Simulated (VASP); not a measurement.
# Pb: relaxation of cell and atoms with PBEsol

Pb:

```xyz
2
Lattice="3.5000 0.0000 0.0000 -1.7500 3.0311 0.0000 0.0000 0.0000 5.7155" Properties=species:S:1:pos:R:3 pbc="T T T"
Pb    0.0000    2.0207    1.4289
Pb    1.7500    1.0104    4.2866
```

This isn't the form of Pb at room conditions, which is fcc.

- Program: VASP 6.6.1
- Task: relaxation of cell and atoms
- Functional: PBEsol
- Potentials or basis: VASP PAW PBE potentials, release 64 (Pb_d)
- Cutoff: 500 eV
- k mesh: 7 × 7 × 4
- Occupations: methfessel-paxton, width 0.1 eV
- Spin: no spin polarisation
- Target pressure: 20 GPa
- Dipole correction: no
- Further INCAR settings: ALGO = Normal; EDIFF = 1e-07; IBRION = 2; EDIFFG = -0.03; NSW = 50; ISIF = 3

```
Relaxed volume                                             : 23.58 Å³/atom
Relaxed cell                                               : a = 3.250 Å, b = 3.250 Å, c = 5.156 Å, α = 90.00°, β = 90.00°, γ = 120.00°
Space group after relaxing (to 0.1 Å)                      : P6_3/mmc (No. 194)
Energy change on relaxing (the run minimises the enthalpy) : +298.6 meV/atom
Ionic steps                                                : 7
Pressure after relaxing                                    : 20.1 GPa
Band gap on the k mesh                                     : zero (bands 14 and 15 overlap by 7.97 eV)
```

Stress tensor (GPa, compression positive):
```
20.15  0.00  0.00
 0.00 20.15  0.00
 0.00  0.00 19.97
```

The path:
| step | energy change (eV) | largest force (eV/Å) | pressure (GPa) | volume (Å³) |
| --- | --- | --- | --- | --- |
| 1 | 0.0000 | 0.0000 | -0.96 | 60.63 |
| 2 | 6.4532 | 0.0000 | 138.45 | 32.06 |
| 3 | 0.4615 | 0.0000 | 16.78 | 48.40 |
| 4 | 0.5442 | 0.0000 | 18.76 | 47.65 |
| 5 | 0.6020 | 0.0000 | 20.11 | 47.17 |
| 6 | 0.5976 | 0.0000 | 20.10 | 47.16 |
| 7 | 0.5973 | 0.0000 | 20.09 | 47.16 |

Final structure:
```
Pb
1.0
     3.24997    0.00000    0.00000
    -1.62499    2.81456    0.00000
     0.00000    0.00000    5.15610
Pb
2
Cartesian
  0.0000 1.8764 1.2890
  1.6250 0.9382 3.8671
```

Levels at points of the mesh, in eV from the Fermi level:
```
           k point  band 10  band 11  band 12  band 13  band 14  band 15  band 16  band 17  band 18
(0.00, 0.00, 0.00)   -16.76   -13.76    -8.04    -5.50     6.70     6.70     9.16     9.16     9.20
(0.00, 0.00, 0.50)   -16.88   -12.11   -12.11     1.71     1.71     7.85     7.85     7.85     7.85
```

It took 2.5 min on 1 thread of Intel Xeon 8481C (shared host), peak memory 0.2 GiB.

Caveat: the cell is relaxed towards a set pressure, so the run minimises the enthalpy, not the energy; the volume moved by over 15 % at a fixed basis, so the end points are rough; the PAW data sets were made with another functional, which shifts forces and pressure a little; spin-orbit coupling is left out, which moves the levels of the heavy elements.
